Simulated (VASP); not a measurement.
# Sc2C in VASP: further runs

The runs below take Sc2C through single point, with LDA.

All numbers are computed with VASP 6.6.1; they aren't measurements. Logs are shortened: lines on timing, memory, paths and dates and some standing lists are left out, and cuts for length are marked.

### 1 The cell of the first run

The cell holds a slab with vacuum, 6 atoms: a = 3.333 Å, b = 3.333 Å, c = 20.108 Å, α = 90.00°, β = 90.00°, γ = 120.00°.

### 2 Single point, LDA

Contents of INCAR:

```
PREC = Accurate
ENCUT = 520
EDIFF = 1E-6
ISMEAR = 1
SIGMA = 0.05
LREAL = False
LASPH = True
NELM = 120
ALGO = Normal
ISIF = 2
LWAVE = False
LCHARG = True
LDIPOL = True
IDIPOL = 3
DIPOL = 0.5 0.5 0.500
GGA = CA
LELF = True
LVHAR = True
LVACPOTAV = True
NBANDS = 35
GGA_COMPAT = False
NELMDL = -8
```

Contents of KPOINTS:

```
Automatic mesh
0
Gamma
  6 6 1
```

Contents of POSCAR:

```
Sc2C
1.0
    3.3328371500      0.0000000000      0.0000000000
   -1.6664185800      2.8863216400      0.0000000000
    0.0000000000      0.0000000000     20.1082802638
Sc C
4 2
Direct
    0.6666666700      0.3333333300      0.4206432372
    0.3333333300      0.6666666700      0.2983845422
    0.6666666700      0.3333333300      0.7016154578
    0.3333333300      0.6666666700      0.5793567628
    0.0000000000      0.0000000000      0.3595138897
    0.0000000000      0.0000000000      0.6404861103
```

Potentials or basis: VASP PAW LDA potentials, release 64 (Sc_sv, C).

Command:

```bash
$ cat potpaw_LDA.64/Sc_sv/POTCAR potpaw_LDA.64/C/POTCAR > POTCAR
$ mpirun -np 1 vasp_std > vasp.out
```

OUTCAR:

```text
PREC = Accurate
   ENCUT = 520
   EDIFF = 1E-6
   ISMEAR = 1
   LREAL = False
   LASPH = True
   NELM = 120
   ISIF = 2
   GGA = CA
   NELMDL = -8

 ion  position               nearest neighbor table
   1  0.667  0.333  0.421-   5 2.28   5 2.28   5 2.28   2 3.12   2 3.12   2 3.12
   2  0.333  0.667  0.298-   5 2.28   5 2.28   5 2.28   1 3.12   1 3.12   1 3.12
   3  0.667  0.333  0.702-   6 2.28   6 2.28   6 2.28   4 3.12   4 3.12   4 3.12
   4  0.333  0.667  0.579-   6 2.28   6 2.28   6 2.28   3 3.12   3 3.12   3 3.12
   5  0.000  0.000  0.360-   1 2.28   2 2.28   1 2.28   2 2.28   1 2.28   2 2.28
   6  0.000  0.000  0.640-   3 2.28   4 2.28   3 2.28   4 2.28   3 2.28   4 2.28

  LATTYP: Found a hexagonal cell.
 ALAT       =     3.3328371500
 C/A-ratio  =     6.0333821782

  Lattice vectors:

 A1 = (   3.3328371500,   0.0000000000,   0.0000000000)
 A2 = (  -1.6664185800,   2.8863216400,   0.0000000000)
 A3 = (   0.0000000000,   0.0000000000,  20.1082802638)

Analysis of symmetry for initial positions (statically):
=====================================================================
 Subroutine PRICEL returns:
 Original cell was already a primitive cell.

 Routine SETGRP: Setting up the symmetry group for a
 hexagonal supercell.

 Subroutine GETGRP returns: Found 12 space group operations
 (whereof 12 operations were pure point group operations)
 out of a pool of 24 trial point group operations.

The static configuration has the point symmetry D_3d.

Analysis of symmetry for dynamics (positions and initial velocities):
=====================================================================
 Subroutine PRICEL returns:
 Original cell was already a primitive cell.

 Routine SETGRP: Setting up the symmetry group for a
 hexagonal supercell.

 Subroutine GETGRP returns: Found 12 space group operations
 (whereof 12 operations were pure point group operations)
 out of a pool of 24 trial point group operations.

The dynamic configuration has the point symmetry D_3d.

 Subroutine INISYM returns: Found 12 space group operations
 (whereof 12 operations are pure point group operations),
 and found     1 'primitive' translations

----------------------------------------------------------------------------------------

                                     Primitive cell

  volume of cell :     193.4344

  direct lattice vectors                    reciprocal lattice vectors
     3.332837150  0.000000000  0.000000000     0.300044663  0.173230867  0.000000000
    -1.666418580  2.886321640  0.000000000     0.000000000  0.346461734  0.000000000
     0.000000000  0.000000000 20.108280264     0.000000000  0.000000000  0.049730757

  length of vectors
     3.332837150  3.332837154 20.108280264     0.346461734  0.346461734  0.049730757

  position of ions in fractional coordinates (direct lattice)
     0.666666670  0.333333330  0.420643237
     0.333333330  0.666666670  0.298384542
     0.666666670  0.333333330  0.701615458
     0.333333330  0.666666670  0.579356763
     0.000000000  0.000000000  0.359513890
     0.000000000  0.000000000  0.640486110

  ion indices of the primitive-cell ions
   primitive index   ion index
                 1           1
                 2           2
                 3           3
                 4           4
                 5           5
                 6           6

----------------------------------------------------------------------------------------

 KPOINTS: Automatic mesh

Automatic generation of k-mesh.
 Grid dimensions read from file:
 generate k-points for:    6    6    1

 Generating k-lattice:

  Cartesian coordinates                     Fractional coordinates (reciprocal lattice)
     0.050007444  0.028871811  0.000000000     0.166666667  0.000000000  0.000000000
     0.000000000  0.057743622  0.000000000     0.000000000  0.166666667  0.000000000
     0.000000000  0.000000000  0.049730757     0.000000000  0.000000000  1.000000000

  Length of vectors
     0.057743622  0.057743622  0.049730757

  Shift w.r.t. Gamma in fractional coordinates (k-lattice)
     0.000000000  0.000000000  0.000000000

 Subroutine IBZKPT returns following result:
 ===========================================

 Found      7 irreducible k-points:

 Following reciprocal coordinates:
            Coordinates               Weight
  0.000000  0.000000  0.000000      1.000000
  0.166667 -0.000000  0.000000      6.000000
  0.333333 -0.000000  0.000000      6.000000
  0.500000  0.000000  0.000000      3.000000
  0.166667  0.166667  0.000000      6.000000
  0.333333  0.166667  0.000000     12.000000
  0.333333  0.333333  0.000000      2.000000
   k-points           NKPTS =      7   k-points in BZ     NKDIM =      7   number of bands    NBANDS=     35
   number of dos      NEDOS =    301   number of ions     NIONS =      6
   total plane-waves  NPLWV = 117600
   dimension x,y,z NGX =    28 NGY =   28 NGZ =  150
   dimension x,y,z NGXF=    56 NGYF=   56 NGZF=  300
   ions per type =               4   2
   NGX,Y,Z   is equivalent  to a cutoff of  13.97, 13.97, 12.40 a.u.
   NGXF,Y,Z  is equivalent  to a cutoff of  27.93, 27.93, 24.80 a.u.
 SYSTEM =  unknown system
   PREC   = accura    normal or accurate (medium, high low for compatibility)
   ISTART =      0    job   : 0-new  1-cont  2-samecut
   ICHARG =      2    charge: 1-file 2-atom 10-const
   ISPIN  =      1    spin polarized calculation?
   LNONCOLLINEAR =      F non collinear calculations
   LSORBIT =      F    spin-orbit coupling
   LASPH  =      T    aspherical Exc in radial PAW
   ENCUT  =  520.0 eV  38.22 Ry    6.18 a.u.   6.20  6.20 37.39*2*pi/ulx,y,z
   NELM   =    120;   NELMIN=  2; NELMDL= -8     # of ELM steps
   EDIFF  = 0.1E-05   stopping-criterion for ELM
   LREAL  =      F    real-space projection
   EDIFFG = 0.1E-04   stopping-criterion for IOM
   NSW    =      0    number of steps for IOM
   IBRION =     -1    ionic relax: 0-MD 1-quasi-New 2-CG
   NFREE  =      0    steps in history (QN), initial steepest desc. (CG)
   ISIF   =      2    stress and relaxation
   ISYM   =      2    0-nonsym 1-usesym 2-fastsym
   POTIM  = 0.5000    time-step for ionic-motion
   TEBEG  =    0.0;   TEEND  =   0.0 temperature during run
   PSTRESS=    0.0 pullay stress
   NELECT =      52.0000    total number of electrons
   NUPDOWN=      -1.0000    fix difference up-down
   EMIN   =  10.00;   EMAX   =-10.00  energy-range for DOS
   EFERMI =   0.00;   METHOD = LEGACY
   ISMEAR =     1;   SIGMA  =   0.05  broadening in eV -4-tet -1-fermi 0-gaus
   EFERMI_NEDOS =   21; number of points for ismear=-14 and -15
   IALGO  =     38    algorithm
   IMIX   =      4    mixing-type and parameters
     AMIX     =   0.40;   BMIX     =  1.00
     AMIX_MAG =   1.60;   BMIX_MAG =  1.00
  volume/ion in A,a.u.               =      32.24       217.56
  Fermi-wavevector in a.u.,A,eV,Ry     =   1.056569  1.996627 15.188713  1.116339
  Thomas-Fermi vector in A             =   2.191810
   LORBIT       =      0    0 simple, 1 ext, 2 COOP (PROOUT), +10 PAW based schemes
   GGA     = CA    functional components
   LHFCALC =     F    Hartree Fock is set to
   AEXX    =    0.0000 exact exchange contribution
   IVDW    =     0    specifies the selected vdW correction
   LEPSILON=     F    determine dielectric tensor
   LRPA    =     F    only Hartree local field effects (RPA)
 non-spin polarized calculation
 Methfessel and Paxton  Order N= 1 SIGMA  =   0.05
  energy-cutoff  :      520.00
  volume of cell :      193.43
 maximum number of plane-waves:      5231
 NGX is ok and might be reduce to    28

 dipolmoment           0.000000      0.000000      0.000000 electrons x Angstroem

 number of electron      51.9999997 magnetization

 dipolmoment           0.000000      0.000000     -0.000000 electrons x Angstroem

 Free energy of the ion-electron system (eV)
  ---------------------------------------------------
  ext. energy  EPLUGINS =         0.00000000
  ---------------------------------------------------
  free energy    TOTEN  =       -48.49252168 eV

  energy without entropy =      -48.48854566  energy(sigma->0) =      -48.49119634

 E-fermi :   0.6408     XC(G=0):  -6.7524

 val. band max:        0.6098605093   @ k =   0.3333   0.1667   0.0000
 cond. band min:       0.6456097292   @ k =   0.3333  -0.0000   0.0000
 fundamental gap:      0.0357492199
 Fermi energy:         0.6408210989

 k-point     1 :       0.0000    0.0000    0.0000
  band No.  band energies     occupation
      1     -48.0816      2.00000
      2     -48.0815      2.00000
      3     -47.7878      2.00000
      4     -47.7820      2.00000
      5     -27.2502      2.00000
      6     -27.2423      2.00000
[... 27 lines left out ...]
     34       3.1964      0.00000
     35       3.1994      0.00000

 k-point     2 :       0.1667   -0.0000    0.0000
  band No.  band energies     occupation
      1     -48.0720      2.00000
      2     -48.0720      2.00000
      3     -47.7792      2.00000
      4     -47.7741      2.00000
      5     -27.2311      2.00000
      6     -27.2261      2.00000
[... 27 lines left out ...]
     34       2.6112      0.00000
     35       3.1032      0.00000

 k-point     3 :       0.3333   -0.0000    0.0000
  band No.  band energies     occupation
      1     -48.0528      2.00000
      2     -48.0528      2.00000
      3     -47.7617      2.00000
      4     -47.7584      2.00000
      5     -27.2034      2.00000
      6     -27.2019      2.00000
[... 27 lines left out ...]
     34       3.2786      0.00000
     35       3.3863      0.00000

 k-point     4 :       0.5000    0.0000    0.0000
  band No.  band energies     occupation
      1     -48.0432      2.00000
      2     -48.0432      2.00000
      3     -47.7527      2.00000
      4     -47.7508      2.00000
      5     -27.2339      2.00000
      6     -27.2315      2.00000
[... 27 lines left out ...]
     34       4.0092      0.00000
     35       4.1239      0.00000

 k-point     5 :       0.1667    0.1667    0.0000
  band No.  band energies     occupation
      1     -48.0576      2.00000
      2     -48.0576      2.00000
      3     -47.7661      2.00000
      4     -47.7623      2.00000
      5     -27.2056      2.00000
      6     -27.2046      2.00000
[... 27 lines left out ...]
     34       3.1106      0.00000
     35       3.4570      0.00000

 k-point     6 :       0.3333    0.1667    0.0000
  band No.  band energies     occupation
      1     -48.0432      2.00000
      2     -48.0432      2.00000
      3     -47.7527      2.00000
      4     -47.7508      2.00000
      5     -27.2002      2.00000
      6     -27.1985      2.00000
[... 27 lines left out ...]
     34       3.4230      0.00000
     35       3.5779      0.00000

 k-point     7 :       0.3333    0.3333    0.0000
  band No.  band energies     occupation
      1     -48.0384      2.00000
      2     -48.0384      2.00000
      3     -47.7476      2.00000
      4     -47.7476      2.00000
      5     -27.1574      2.00000
      6     -27.1574      2.00000
[... 27 lines left out ...]
     34       3.2777      0.00000
     35       3.7048      0.00000

------------------------ aborting loop because EDIFF is reached ----------------------------------------

  FORCE on cell =-STRESS in cart. coord.  units (eV):
  Direction    XX          YY          ZZ          XY          YZ          ZX
  --------------------------------------------------------------------------------------
  -------------------------------------------------------------------------------------
  Total       -4.7996947     -4.7996947     -4.6154856      0.0000000     -0.0000000      0.0000000
  in kB      -39.7548800    -39.7548800    -38.2291138      0.0000001     -0.0000000      0.0000000
  external PRESSURE =     -39.2462913 kB  Pullay stress =       0.0000000 kB

 VOLUME and BASIS-vectors are now :
 -----------------------------------------------------------------------------
  energy-cutoff  :      520.00
  volume of cell :      193.43
      direct lattice vectors                 reciprocal lattice vectors
     3.332837150  0.000000000  0.000000000     0.300044663  0.173230867  0.000000000
    -1.666418580  2.886321640  0.000000000     0.000000000  0.346461734  0.000000000
     0.000000000  0.000000000 20.108280264     0.000000000  0.000000000  0.049730757

 POSITION                                       TOTAL-FORCE (eV/Angst)
 -----------------------------------------------------------------------------------
      1.66642      0.96211      8.45841         0.000000     -0.000000     -0.340541
     -0.00000      1.92421      6.00000         0.000000      0.000000      1.175229
      1.66642      0.96211     14.10828        -0.000000     -0.000000     -1.175229
     -0.00000      1.92421     11.64987        -0.000000      0.000000      0.340541
      0.00000      0.00000      7.22921         0.000000     -0.000000     -0.684928
      0.00000      0.00000     12.87907         0.000000      0.000000      0.684928
 -----------------------------------------------------------------------------------
    total drift:                               -0.000000      0.000000     -0.000000

  FREE ENERGIE OF THE ION-ELECTRON SYSTEM (eV)
  ---------------------------------------------------
  free  energy   TOTEN  =       -48.4925216834 eV

  energy  without entropy=      -48.4885456643  energy(sigma->0) =      -48.49119634
```

Wall time 2.6 min (1 thread of Intel Xeon 8481C, shared host); peak memory 0.27 GiB.

Results:

| Quantity | Value |
| --- | --- |
| Free energy | -48.4925 eV |
| Largest force | 1.175 eV/Å |
| Band gap on the k mesh | zero (bands 26 and 27 overlap by 0.89 eV) |

Forces on the atoms (eV/Å):
```
Sc   0.000  0.000 -0.341
Sc   0.000  0.000  1.175
Sc   0.000  0.000 -1.175
Sc   0.000  0.000  0.341
C    0.000  0.000 -0.685
C    0.000  0.000  0.685
```

Caveat: the k points lie up to 0.36 Å⁻¹ apart, too coarse for converged energies and pressures of a metal.

### 3 Single point, LDA

Contents of INCAR:

```
ALGO = Normal
DIPOL = 0.5 0.5 0.500
EDIFF = 1E-6
EFIELD = -0.3
ENCUT = 520
GGA_COMPAT = F
IDIPOL = 3
ISIF = 2
ISMEAR = 1
LASPH = T
LCHARG = F
LDIPOL = T
LREAL = F
LWAVE = F
NBANDS = 35
NELM = 120
NELMDL = -8
PREC = Accurate
SIGMA = 0.05
```

Contents of KPOINTS:

```
k-points
0
Gamma
  6 6 1
```

POSCAR is that of step 2.

Potentials or basis: VASP PAW LDA potentials, release 64 (Sc_sv, C).

Command:

```bash
$ cat potpaw_LDA.64/Sc_sv/POTCAR potpaw_LDA.64/C/POTCAR > POTCAR
$ mpirun -np 1 vasp_std > vasp.out
```

Wall time 2.3 min (1 thread of Intel Xeon (Emerald Rapids), shared host); peak memory 0.27 GiB.

It converged, with:

```yaml
Free_energy: -48.5243 eV
Largest_force: 1.219 eV/Å
Band_gap_on_the_k_mesh: zero (bands 26 and 27 overlap by 0.88 eV)
```

Forces in eV/Å, atoms in the order of the input:
```
Sc   0.000  0.000 -0.336
Sc   0.000  0.000  1.127
Sc   0.000  0.000 -1.219
Sc   0.000  0.000  0.344
C    0.000  0.000 -0.643
C    0.000  0.000  0.728
```

Levels at points of the mesh, in eV from the Fermi level:
| k point | band 22 | band 23 | band 24 | band 25 | band 26 | band 27 | band 28 | band 29 | band 30 | band 31 |
| --- | --- | --- | --- | --- | --- | --- | --- | --- | --- | --- |
| (0.00, 0.00, 0.00) | -1.52 | -1.52 | -1.50 | -1.50 | -0.80 | -0.54 | 1.17 | 1.47 | 1.57 | 1.57 |
| (0.50, 0.00, 0.00) | -1.99 | -1.54 | -1.51 | -0.52 | -0.38 | 0.03 | 0.48 | 0.51 | 0.52 | 2.38 |

Caveat: the k points lie up to 0.36 Å⁻¹ apart, too coarse for converged energies and pressures of a metal.

### 4 Single point, LDA

Contents of INCAR:

```
SYSTEM = Sc2C
  PREC = Accurate
  ENCUT = 520
  EDIFF = 1E-6
  ISMEAR = 1
  SIGMA = 0.05
  LREAL = .False.
  LASPH = .True.
  NELM = 120
  ALGO = Normal
  ISIF = 2
  LWAVE = .False.
  LCHARG = .False.
  LDIPOL = .True.
  IDIPOL = 3
  DIPOL = 0.5 0.5 0.500
  EFIELD = -0.1
  NBANDS = 35
  GGA_COMPAT = .False.
  NELMDL = -8
```

Contents of KPOINTS:

```
Automatic mesh
0
Gamma
  6 6 1
  0 0 0
```

POSCAR is that of step 3.

Command:

```bash
$ cat potpaw_LDA.64/Sc_sv/POTCAR potpaw_LDA.64/C/POTCAR > POTCAR
$ mpirun -np 1 vasp_std > vasp.out
```

Wall time 4.3 min (1 thread of AMD EPYC (Zen 3), shared host); peak memory 0.25 GiB.

Results (log left out):

```yaml
Free_energy: -48.4961 eV
Largest_force: 1.191 eV/Å
Band_gap_on_the_k_mesh: zero (bands 26 and 27 overlap by 0.89 eV)
```

Forces on the atoms (eV/Å):
```
Sc   0.000  0.000 -0.339
Sc   0.000  0.000  1.159
Sc   0.000  0.000 -1.191
Sc   0.000  0.000  0.342
C    0.000  0.000 -0.671
C    0.000  0.000  0.699
```

Levels at points of the mesh, in eV from the Fermi level:
```csv
k point,band 24,band 25,band 26,band 27,band 28,band 29
"(0.00, 0.00, 0.00)",-1.50,-1.50,-0.79,-0.55,1.18,1.47
"(0.50, 0.00, 0.00)",-1.51,-0.52,-0.38,0.03,0.48,0.50
```

Caveat: the k points lie up to 0.36 Å⁻¹ apart, too coarse for converged energies and pressures of a metal.

### 5 Single point, LDA

Contents of INCAR:

```
PREC     = Accurate       # precision mode
ENCUT    = 520            # plane-wave cutoff, eV
EDIFF    = 1E-6           # SCF threshold, eV
ISMEAR   = 1              # smearing method
SIGMA    = 0.05           # smearing width, eV
LREAL    = F              # projectors in reciprocal space
LASPH    = T              # aspherical terms in the spheres
NELM     = 120            # most SCF steps
ALGO     = Normal         # electronic algorithm
ISIF     = 2              # what is computed and relaxed
LWAVE    = F              # write WAVECAR
LCHARG   = F              # write CHGCAR
LDIPOL   = T            
IDIPOL   = 3            
DIPOL    = 0.5 0.5 0.500
EFIELD   = -0.2         
NBANDS   = 35             # bands
GGA_COMPAT= F            
NELMDL   = -8
```

Contents of KPOINTS:

```
Automatic mesh
0
Gamma
  6 6 1
```

POSCAR is that of step 4.

Command:

```bash
$ cat potpaw_LDA.64/Sc_sv/POTCAR potpaw_LDA.64/C/POTCAR > POTCAR
$ mpirun -np 1 vasp_std > vasp.out
```

Wall time 83 s (1 thread of Intel Xeon 8481C, shared host); peak memory 0.27 GiB.

It converged, with:

```
Free energy            : -48.5066 eV
Largest force          : 1.206 eV/Å
Band gap on the k mesh : zero (bands 26 and 27 overlap by 0.89 eV)
```

Forces on the atoms (eV/Å):
```
Sc   0.000  0.000 -0.338
Sc   0.000  0.000  1.143
Sc   0.000  0.000 -1.206
Sc   0.000  0.000  0.343
C    0.000  0.000 -0.657
C    0.000  0.000  0.714
```

Levels at points of the mesh, in eV from the Fermi level:
```csv
k point,band 24,band 25,band 26,band 27,band 28,band 29
"(0.00, 0.00, 0.00)",-1.50,-1.50,-0.80,-0.55,1.17,1.47
"(0.50, 0.00, 0.00)",-1.51,-0.52,-0.38,0.03,0.48,0.50
```

Caveat: the k points lie up to 0.36 Å⁻¹ apart, too coarse for converged energies and pressures of a metal.

### 6 Summary

| electric field (eV/Å) | gap on the mesh (eV) | largest force (eV/Å) |
| --- | --- | --- |
| - | none | 1.18 |
| -0.3 eV/Å | none | 1.22 |
| -0.1 eV/Å | none | 1.19 |
| -0.2 eV/Å | none | 1.21 |

Alike in all rows: task single point; level LDA; potentials or basis VASP PAW LDA potentials, release 64 (Sc_sv, C); no spin polarisation; cell as given; k mesh 6 × 6 × 1; cutoff (eV) 520; smearing methfessel-paxton 0.05 eV.

Caveats: all runs use coarse meshes.

Absolute energies hang on the potentials; compare differences alone.

The gap in the log of VASP goes by the Fermi energy; the results here count the filled bands.